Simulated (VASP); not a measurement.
Runs of VASP 6.6.1 on GaGe. The structure is that of space group F-43m (No. 216), or close to it. The cells are those of the table. 

```csv
task,level,cell,k mesh,cutoff (eV),smearing,grid for exact exchange (PRECFOCK),share of exact exchange,screening parameter,gap on the mesh (eV),pressure (GPa),relaxed volume (Å³/atom)
relaxation of cell and atoms,PBEsol-based screened hybrid with 25 % exact exchange,"relaxed from a = 4.098 Å, angles 60.0°, 2 atoms",4 × 4 × 4,600,fermi-dirac 0.05 eV,Normal,0.25,0.207 1/Å,none,0.0,22.79
single point,HSE06,"a = 4.015 Å, angles 60.0°, 2 atoms",6 × 6 × 6,520,fermi-dirac 0.05 eV,Normal,0.25,0.2079 1/Å,none,2.5,-
single point,r2SCAN,"a = 4.152 Å, angles 60.0°, 2 atoms",8 × 8 × 8,550,fermi-dirac 0.05 eV,-,-,-,none,-3.9,-
relaxation of cell and atoms,PBE-based screened hybrid with 25 % exact exchange,"relaxed from a = 4.098 Å, angles 60.0°, 2 atoms",4 × 4 × 4,600,fermi-dirac 0.05 eV,Normal,0.25,0.3 1/Å,none,0.1,23.68
single point,HSE06,"a = 4.071 Å, angles 60.0°, 2 atoms",6 × 6 × 6,520,fermi-dirac 0.05 eV,Normal,0.25,0.2079 1/Å,none,0.0,-
single point,r2SCAN,"a = 4.125 Å, angles 60.0°, 2 atoms",8 × 8 × 8,550,fermi-dirac 0.05 eV,-,-,-,none,(b),-
single point,PBE,"a = 4.098 Å, angles 60.0°, 2 atoms",8 × 8 × 8,500,gaussian 0.021 eV,-,-,-,none,0.2,-
single point,PBE,"a = 4.098 Å, angles 60.0°, 2 atoms",8 × 8 × 8,500,gaussian 0.023 eV,-,-,-,none,0.2,-
single point,PBE,"a = 4.098 Å, angles 60.0°, 2 atoms",8 × 8 × 8,500,gaussian 0.022 eV,-,-,-,none,0.2,-
single point,HSE06,"a = 4.043 Å, angles 60.0°, 2 atoms",6 × 6 × 6,520,fermi-dirac 0.05 eV,Normal,0.25,0.2079 1/Å,none,(a),-
```

Alike in all rows: potentials or basis VASP PAW PBE potentials, release 64 (Ge_d, Ga_d); no spin polarisation.

Question: Estimate the missing entries.

Answer: (a) 1.2; (b) -3.1.

Caveats: some runs use coarse meshes; an odd number of electrons without spin polarisation forces a metal; a magnetic or distorted state may lie lower; the PAW data sets were made with another functional, which shifts forces and pressure a little (at least some runs); the cell stands under tension (at least some runs).

A k mesh can miss the band edges, and the runs leave out spin-orbit coupling on Ga, Ge.

A gap of «none» marks levels without a gap at the run's occupations.

Cost: 10 timed runs behind this (inputs of 2 atoms) took 24 s to 2.1 h of wall time each (median 13 min), on 1 to 2 MPI ranks of various Intel Xeon processors. Of these: PBE single point (3 runs), 24 to 32 s each on one MPI rank; r2SCAN single point (2 runs), 65 to 93 s each on one MPI rank; HSE06 single point (3 runs), 25 to 30 min each on 2 MPI ranks. Launch command of the longest: `mpirun -np 1 vasp_std > vasp.out`. This isn't a like-for-like benchmark. The hosts were shared, so the times are rough.
